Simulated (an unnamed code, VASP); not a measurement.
Two plane-wave programs on BN

```
CELL_PARAMETERS angstrom
2.52269 0.00000 0.00000
-1.26134 2.18471 0.00000
0.00000 0.00000 4.17435
ATOMIC_POSITIONS crystal
B 0.66667 0.33333 0.00030
B 0.33333 0.66667 0.50030
N 0.66667 0.33333 0.37470
N 0.33333 0.66667 0.87470
```

Alike in both runs: functional LDA; k mesh 12 × 12 × 6; occupations fermi-dirac, width 0.02 eV; no spin polarisation.

The unnamed code relaxed the structure, and its values are those at the end. VASP's run is a single point on that final structure, the one shown.

|  | VASP | unnamed code |
| --- | --- | --- |
| version | VASP 6.6.1 | unnamed code |
| potentials or method | VASP PAW LDA potentials, release 64 (B_h, N_h), cutoff 910 eV | PAW plane waves |
| valence electrons in the cell | 16 | 16 |

|  | VASP | unnamed code | unnamed code less VASP |
| --- | --- | --- | --- |
| gap on the k mesh at the Fermi level (eV) | 4.91 | 4.92 | +0.017 |

LDA's correlation is that of Perdew and Zunger in VASP and of Perdew and Wang (1992) in the unnamed code.

Noted on VASP's run: the cutoff is short for stress, so the pressure is rough.

How long it took:

|  | unnamed code | VASP |
| --- | --- | --- |
| wall time | 7.3 s | not given |
| run on | 2 threads | 1 core |
| processor | Intel Xeon Platinum 8488C (Sapphire Rapids) | Intel Xeon Platinum 8488C (Sapphire Rapids) |
| launch command | `dft run input.yaml --threads 2 --pin off --max-ram 5632MiB --backend cpu --events-out ev --progress --plain --runs-dir out` | `mpirun -np 1 vasp_std > vasp.out` |

Each time is that of a single run on a host shared with other jobs, which can slow it. The unnamed code's time covers its whole relaxation, of 8 steps. The unnamed code was a development build.
